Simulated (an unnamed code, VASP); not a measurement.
**BN in VASP and in the unnamed code**

POSCAR

```
BN
1.0
    0.0000000000      1.8048245570      1.8048245570
    1.8048245570      0.0000000000      1.8048245570
    1.8048245570      1.8048245570      0.0000000000
B N
1 1
Direct
    0.0000000000      0.0000000000      0.0000000000
    0.2500000000      0.2500000000      0.2500000000
```

The input INCAR.step1:

```
PREC = Accurate ; ENCUT = 520
EDIFF = 1E-5 ; ISMEAR = 0
SIGMA = 0.01 ; LREAL = False
LASPH = True ; NELM = 100
ALGO = Normal ; ISIF = 2
LWAVE = True ; LCHARG = False
NBANDS = 11 ; GGA = PE
```

INCAR.step2

```
PREC = Accurate ; ENCUT = 520
EDIFF = 1E-6 ; ISMEAR = 0
SIGMA = 0.01 ; LREAL = False
LASPH = True ; NELM = 100
ALGO = Normal ; ISIF = 2
LWAVE = False ; LCHARG = False
GGA = PE ; LHFCALC = True
AEXX = 0.25 ; PRECFOCK = Normal
NBANDS = 11 ; ISTART = 1
```

KPOINTS

```
regular mesh
0
Gamma
  8 8 8
```

Input for the unnamed code:

```yaml
crystal:
  lattice:
    - [0.0, 1.804824557, 1.804824557]
    - [1.804824557, 0.0, 1.804824557]
    - [1.804824557, 1.804824557, 0.0]
  atoms:
    - { symbol: B, position: [0.0, 0.0, 0.0] }
    - { symbol: "N", position: [0.25, 0.25, 0.25] }
kpoints:
  mp_grid: { grid: [8, 8, 8] }
  band_path:
    path:
      - [0.0, 0.0, 0.0]
      - [-0.5, -0.5, 0.0]
      - [-0.375, -0.375, 0.25]
      - [-0.375, 0.0, 0.375]
      - [0.0, 0.0, 0.5]
      - [-0.5, -0.25, 0.25]
      - [0.0, 0.5, 0.5]
    npoints: 1
hamiltonian:
  xc: pbe0
scf:
  occupations: { method: fixed }
  n_extra_bands: 4
output:
  forces: true
  stress: true
  eigenvalues: true
```

Alike in both runs: task single point; functional PBE0; k mesh 8 × 8 × 8; no spin polarisation.

```csv
,VASP,unnamed code
version,VASP 6.6.1,unnamed code
potentials or method,"VASP PAW PBE potentials, release 64 (B, N)","plane waves, PAW"
plane-wave cutoff (eV),520,420
occupations,"gaussian, width 0.01 eV",fixed
valence electrons in the cell,8,8
```

VASP gave:

```
gap on the k mesh at the Fermi level (eV) : 6.55
pressure (GPa)                            : -3.9
```

**Question.** Which values does the unnamed code return?

**Answer.** gap on the k mesh at the Fermi level (eV): 6.56; pressure (GPa): -4.3.

The unnamed code's warnings: stress exchange threshold loose, stress scf threshold loose.

Cost of the runs:

- unnamed code: 32 s of wall time on 2 threads of an Arm Neoverse N1, started by `dft run input.yaml --threads 2 --pin off --max-ram 2211MiB --backend cpu --events-out ev --progress --plain --runs-dir out`.

Each time is that of a single run on a host shared with other jobs, which can slow it. A run may also have computed things that aren't shown. The unnamed code was a development build.
